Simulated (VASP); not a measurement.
Wanted: the native input for a VASP 6.6.1 run.

| Property | Result |
| --- | --- |
| Task | single point |
| Functional | PBE |
| Potentials or basis | VASP PAW PBE potentials, release 64 (Y_sv, N) |
| Cutoff | 600 eV |
| k mesh | 4 × 4 × 4 |
| Occupations | gaussian, width 0.01 eV |
| Spin | no spin polarisation |
| Dipole correction | no |
| Further INCAR settings | ALGO = Normal; EDIFF = 1e-06; NBANDS = 15 |

The structure of YN lies in POSCAR:

```
YN
1.0
    0.0000000000      2.6205532646      2.6533068976
    2.6205532646      0.0000000000      2.6533068976
    2.6205532646      2.6205532646      0.0000000000
Y N
1 1
Direct
    0.0000000000      0.0000000000      0.0000000000
    0.2500000000      0.2500000000      0.2500000000
```

This cell differs from its parent crystal: epitaxial xy strain -0.5%.

The input as run:

INCAR

```
PREC = Accurate ; ENCUT = 600
EDIFF = 1E-6 ; ISMEAR = 0
SIGMA = 0.01 ; LREAL = F
LASPH = T ; NELM = 120
ALGO = Normal ; ISIF = 2
LWAVE = F ; LCHARG = F
GGA = PE ; NBANDS = 15
GGA_COMPAT = F
```

KPOINTS

```
Automatic mesh
0
Gamma
  4 4 4
```

Potentials or basis: VASP PAW PBE potentials, release 64 (Y_sv, N).

Launch:

```bash
$ cat potpaw_PBE.64/Y_sv/POTCAR potpaw_PBE.64/N/POTCAR > POTCAR
$ mpirun -np 1 vasp_std > vasp.out
```

It gave:

```
Pressure               : 0.6 GPa
Band gap on the k mesh : 2.06 eV, indirect (least direct gap 2.20 eV)
```

Caveat: the k points lie up to 0.52 Å⁻¹ apart; the cell differs from its parent crystal (epitaxial xy strain -0.5%).

Wall time 6.8 s on 1 thread of Intel(R) Xeon(R) 6975P-C (Granite Rapids) (shared host), peak memory 0.18 GiB.
